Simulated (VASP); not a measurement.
# C (Fd-3m) in VASP: single point with PBEsol

Aim: the single point of C with PBEsol.

All numbers are computed with VASP 6.6.1; they aren't measurements. Logs are shortened: lines on timing, memory, paths and dates and some standing lists are left out, and cuts for length are marked.

### Step 1. The cell of the first run

It takes space group Fd-3m (No. 227, cubic). The conventional cell has a = 3.567 Å, b = 3.567 Å, c = 3.567 Å, α = 90.00°, β = 90.00°, γ = 90.00°. C (site symmetry -43m) has 4 C at 1.54 Å within 2.1 Å.

### Step 2. Single point, PBEsol

INCAR reads:

```
SYSTEM = C
PREC = Accurate
ENCUT = 600
EDIFF = 1E-6
ISMEAR = 0
SIGMA = 0.01
LREAL = .False.
LASPH = .True.
NELM = 120
ALGO = Normal
ISIF = 2
LWAVE = .False.
LCHARG = .True.
GGA = PS
LELF = .True.
LVHAR = .True.
NBANDS = 11
GGA_COMPAT = .False.
```

KPOINTS reads:

```
Automatic mesh
0
Gamma
  7 7 7
  0 0 0
```

POSCAR reads:

```
C
1.0
    0.0000000000      1.7833700000      1.7833700000
    1.7833700000      0.0000000000      1.7833700000
    1.7833700000      1.7833700000      0.0000000000
C
2
Direct
    0.0000000000      0.0000000000      0.0000000000
    0.2500000000      0.2500000000      0.2500000000
```

Potentials or basis: VASP PAW PBE potentials, release 64 (C).

Started as:

```
cat potpaw_PBE.64/C/POTCAR > POTCAR
mpirun -np 1 vasp_std > vasp.out
```

OUTCAR:

```text
SYSTEM = C
   PREC = Accurate
   ENCUT = 600
   EDIFF = 1E-6
   ISMEAR = 0
   LREAL = .False.
   LASPH = .True.
   NELM = 120
   ISIF = 2
   GGA = PS

 ion  position               nearest neighbor table
   1  0.000  0.000  0.000-   2 1.54   2 1.54   2 1.54   2 1.54
   2  0.250  0.250  0.250-   1 1.54   1 1.54   1 1.54   1 1.54

  LATTYP: Found a face centered cubic cell.
 ALAT       =     3.5667400000

  Lattice vectors:

 A1 = (   0.0000000000,   1.7833700000,   1.7833700000)
 A2 = (   1.7833700000,   0.0000000000,   1.7833700000)
 A3 = (   1.7833700000,   1.7833700000,   0.0000000000)

Analysis of symmetry for initial positions (statically):
=====================================================================
 Subroutine PRICEL returns:
 Original cell was already a primitive cell.

 Routine SETGRP: Setting up the symmetry group for a
 face centered cubic supercell.

 Subroutine GETGRP returns: Found 48 space group operations
 (whereof 24 operations were pure point group operations)
 out of a pool of 48 trial point group operations.

The static configuration has the point symmetry T_d .
 The point group associated with its full space group is O_h .

Analysis of symmetry for dynamics (positions and initial velocities):
=====================================================================
 Subroutine PRICEL returns:
 Original cell was already a primitive cell.

 Routine SETGRP: Setting up the symmetry group for a
 face centered cubic supercell.

 Subroutine GETGRP returns: Found 48 space group operations
 (whereof 24 operations were pure point group operations)
 out of a pool of 48 trial point group operations.

The dynamic configuration has the point symmetry T_d .
 The point group associated with its full space group is O_h .

 Subroutine INISYM returns: Found 48 space group operations
 (whereof 24 operations are pure point group operations),
 and found     1 'primitive' translations

----------------------------------------------------------------------------------------

                                     Primitive cell

  volume of cell :      11.3437

  direct lattice vectors                    reciprocal lattice vectors
     0.000000000  1.783370000  1.783370000    -0.280368067  0.280368067  0.280368067
     1.783370000  0.000000000  1.783370000     0.280368067 -0.280368067  0.280368067
     1.783370000  1.783370000  0.000000000     0.280368067  0.280368067 -0.280368067

  length of vectors
     2.522066041  2.522066041  2.522066041     0.485611737  0.485611737  0.485611737

  position of ions in fractional coordinates (direct lattice)
     0.000000000  0.000000000  0.000000000
     0.250000000  0.250000000  0.250000000

  ion indices of the primitive-cell ions
   primitive index   ion index
                 1           1
                 2           2

----------------------------------------------------------------------------------------

 KPOINTS: Automatic mesh

Automatic generation of k-mesh.
 Grid dimensions read from file:
 generate k-points for:    7    7    7

 Generating k-lattice:

  Cartesian coordinates                     Fractional coordinates (reciprocal lattice)
    -0.040052581  0.040052581  0.040052581     0.142857143  0.000000000  0.000000000
     0.040052581 -0.040052581  0.040052581     0.000000000  0.142857143  0.000000000
     0.040052581  0.040052581 -0.040052581     0.000000000  0.000000000  0.142857143

  Length of vectors
     0.069373105  0.069373105  0.069373105

  Shift w.r.t. Gamma in fractional coordinates (k-lattice)
     0.000000000  0.000000000  0.000000000

 Subroutine IBZKPT returns following result:
 ===========================================

 Found     20 irreducible k-points:

 Following reciprocal coordinates:
            Coordinates               Weight
  0.000000  0.000000  0.000000      1.000000
  0.142857  0.000000  0.000000      8.000000
  0.285714  0.000000  0.000000      8.000000
  0.428571  0.000000  0.000000      8.000000
  0.142857  0.142857  0.000000      6.000000
  0.285714  0.142857  0.000000     24.000000
[... 12 lines left out ...]
 -0.428571  0.428571  0.142857     24.000000
 -0.285714  0.428571  0.142857     24.000000
   k-points           NKPTS =     20   k-points in BZ     NKDIM =     20   number of bands    NBANDS=     11
   number of dos      NEDOS =    301   number of ions     NIONS =      2
   total plane-waves  NPLWV =   8000
   dimension x,y,z NGX =    20 NGY =   20 NGZ =   20
   dimension x,y,z NGXF=    40 NGYF=   40 NGZF=   40
   ions per type =               2
   NGX,Y,Z   is equivalent  to a cutoff of  13.18, 13.18, 13.18 a.u.
   NGXF,Y,Z  is equivalent  to a cutoff of  26.37, 26.37, 26.37 a.u.
 SYSTEM =  C
   PREC   = accura    normal or accurate (medium, high low for compatibility)
   ISTART =      0    job   : 0-new  1-cont  2-samecut
   ICHARG =      2    charge: 1-file 2-atom 10-const
   ISPIN  =      1    spin polarized calculation?
   LNONCOLLINEAR =      F non collinear calculations
   LSORBIT =      F    spin-orbit coupling
   LASPH  =      T    aspherical Exc in radial PAW
   ENCUT  =  600.0 eV  44.10 Ry    6.64 a.u.   5.04  5.04  5.04*2*pi/ulx,y,z
   NELM   =    120;   NELMIN=  2; NELMDL= -5     # of ELM steps
   EDIFF  = 0.1E-05   stopping-criterion for ELM
   LREAL  =      F    real-space projection
   EDIFFG = 0.1E-04   stopping-criterion for IOM
   NSW    =      0    number of steps for IOM
   IBRION =     -1    ionic relax: 0-MD 1-quasi-New 2-CG
   NFREE  =      0    steps in history (QN), initial steepest desc. (CG)
   ISIF   =      2    stress and relaxation
   ISYM   =      2    0-nonsym 1-usesym 2-fastsym
   POTIM  = 0.5000    time-step for ionic-motion
   TEBEG  =    0.0;   TEEND  =   0.0 temperature during run
   PSTRESS=    0.0 pullay stress
   NELECT =       8.0000    total number of electrons
   NUPDOWN=      -1.0000    fix difference up-down
   EMIN   =  10.00;   EMAX   =-10.00  energy-range for DOS
   EFERMI =   0.00;   METHOD = LEGACY
   ISMEAR =     0;   SIGMA  =   0.01  broadening in eV -4-tet -1-fermi 0-gaus
   EFERMI_NEDOS =   21; number of points for ismear=-14 and -15
   IALGO  =     38    algorithm
   IMIX   =      4    mixing-type and parameters
     AMIX     =   0.40;   BMIX     =  1.00
     AMIX_MAG =   1.60;   BMIX_MAG =  1.00
  volume/ion in A,a.u.               =       5.67        38.28
  Fermi-wavevector in a.u.,A,eV,Ry     =   1.457203  2.753714 28.891161  2.123440
  Thomas-Fermi vector in A             =   2.574032
   LORBIT       =      0    0 simple, 1 ext, 2 COOP (PROOUT), +10 PAW based schemes
   GGA     = PS    functional components
   LHFCALC =     F    Hartree Fock is set to
   AEXX    =    0.0000 exact exchange contribution
   IVDW    =     0    specifies the selected vdW correction
   LEPSILON=     F    determine dielectric tensor
   LRPA    =     F    only Hartree local field effects (RPA)
 non-spin polarized calculation
 Gauss-broadening in eV      SIGMA  =   0.01
  energy-cutoff  :      600.00
  volume of cell :       11.34
 maximum number of plane-waves:       387
   NGX =  9   NGY =  9   NGZ =  9

 number of electron       7.9999999 magnetization

 Free energy of the ion-electron system (eV)
  ---------------------------------------------------
  ext. energy  EPLUGINS =         0.00000000
  ---------------------------------------------------
  free energy    TOTEN  =       -19.25043018 eV

  energy without entropy =      -19.25043018  energy(sigma->0) =      -19.25043018

 E-fermi :   9.8325     XC(G=0): -13.4324

 val. band max:        9.7093215148   @ k =   0.0000   0.0000   0.0000
 cond. band min:      13.8304202485   @ k =   0.4286   0.4286   0.0000
 fundamental gap:      4.1210987337
 Fermi energy:         9.8325324609

 k-point     1 :       0.0000    0.0000    0.0000
  band No.  band energies     occupation
      1     -11.8125      2.00000
      2       9.7093      2.00000
      3       9.7093      2.00000
      4       9.7093      2.00000
      5      15.2484      0.00000
      6      15.2484      0.00000
      7      15.2484      0.00000
      8      23.0775      0.00000
      9      28.6668      0.00000
     10      36.1770      0.00000
     11      36.1770      0.00000

 k-point     2 :       0.1429    0.0000    0.0000
  band No.  band energies     occupation
      1     -11.2470      2.00000
      2       6.7144      2.00000
      3       8.8939      2.00000
      4       8.8939      2.00000
      5      16.3179      0.00000
      6      16.3179      0.00000
      7      16.7748      0.00000
      8      23.5221      0.00000
      9      29.4823      0.00000
     10      32.6907      0.00000
     11      32.6907      0.00000

 k-point     3 :       0.2857    0.0000    0.0000
  band No.  band energies     occupation
      1      -9.5738      2.00000
      2       1.8703      2.00000
      3       7.6834      2.00000
      4       7.6834      2.00000
      5      17.7034      0.00000
      6      17.7034      0.00000
      7      18.0422      0.00000
      8      24.5401      0.00000
      9      30.2245      0.00000
     10      32.1427      0.00000
     11      32.1427      0.00000

 k-point     4 :       0.4286    0.0000    0.0000
  band No.  band energies     occupation
      1      -6.9588      2.00000
      2      -2.5473      2.00000
      3       6.9872      2.00000
      4       6.9872      2.00000
      5      18.0802      0.00000
      6      18.0802      0.00000
      7      18.4983      0.00000
      8      25.1446      0.00000
      9      31.0061      0.00000
     10      34.0621      0.00000
     11      34.6549      0.00000
[... 183 lines left out ...]
 k-point    18 :      -0.4286    0.2857    0.1429
  band No.  band energies     occupation
      1      -5.5823      2.00000
      2      -1.3455      2.00000
      3       2.6800      2.00000
      4       4.6930      2.00000
      5      17.9636      0.00000
      6      19.3440      0.00000
      7      22.5884      0.00000
      8      23.9342      0.00000
      9      28.3605      0.00000
     10      32.7290      0.00000
     11      36.1705      0.00000

 k-point    19 :      -0.4286    0.4286    0.1429
  band No.  band energies     occupation
      1      -4.6546      2.00000
      2      -0.6735      2.00000
      3       2.0817      2.00000
      4       2.7371      2.00000
      5      16.5981      0.00000
      6      17.7695      0.00000
      7      23.3748      0.00000
      8      25.4099      0.00000
      9      30.7625      0.00000
     10      32.0604      0.00000
     11      39.4322      0.00000

 k-point    20 :      -0.2857    0.4286    0.1429
  band No.  band energies     occupation
      1      -3.2945      2.00000
      2      -1.6403      2.00000
      3       0.4675      2.00000
      4       3.0566      2.00000
      5      17.7246      0.00000
      6      21.3371      0.00000
      7      22.4749      0.00000
      8      23.2943      0.00000
      9      28.8372      0.00000
     10      32.4449      0.00000
     11      37.3521      0.00000

------------------------ aborting loop because EDIFF is reached ----------------------------------------

  FORCE on cell =-STRESS in cart. coord.  units (eV):
  Direction    XX          YY          ZZ          XY          YZ          ZX
  --------------------------------------------------------------------------------------
  -------------------------------------------------------------------------------------
  Total       -0.3107819     -0.3107819     -0.3107819      0.0000000      0.0000000      0.0000000
  in kB      -43.8946851    -43.8946851    -43.8946851      0.0000000      0.0000000      0.0000000
  external PRESSURE =     -43.8946851 kB  Pullay stress =       0.0000000 kB

 VOLUME and BASIS-vectors are now :
 -----------------------------------------------------------------------------
  energy-cutoff  :      600.00
  volume of cell :       11.34
      direct lattice vectors                 reciprocal lattice vectors
     0.000000000  1.783370000  1.783370000    -0.280368067  0.280368067  0.280368067
     1.783370000  0.000000000  1.783370000     0.280368067 -0.280368067  0.280368067
     1.783370000  1.783370000  0.000000000     0.280368067  0.280368067 -0.280368067

 POSITION                                       TOTAL-FORCE (eV/Angst)
 -----------------------------------------------------------------------------------
      0.00000      0.00000      0.00000        -0.000000     -0.000000     -0.000000
      0.89168      0.89168      0.89168         0.000000      0.000000      0.000000
 -----------------------------------------------------------------------------------
    total drift:                                0.000000      0.000000      0.000000

  FREE ENERGIE OF THE ION-ELECTRON SYSTEM (eV)
  ---------------------------------------------------
  free  energy   TOTEN  =       -19.2504301778 eV

  energy  without entropy=      -19.2504301778  energy(sigma->0) =      -19.25043018
```

Wall time 5.6 s (1 thread of Intel Xeon 8259CL, shared host); peak memory 0.12 GiB.

Results:

| Quantity | Value |
| --- | --- |
| Free energy | -19.2504 eV |
| Pressure | -4.4 GPa |
| Band gap on the k mesh | 4.12 eV, indirect (least direct gap 5.54 eV) |

Caveat: the k points lie up to 0.44 Å⁻¹ apart; the PAW data sets were made with another functional, which shifts forces and pressure a little.
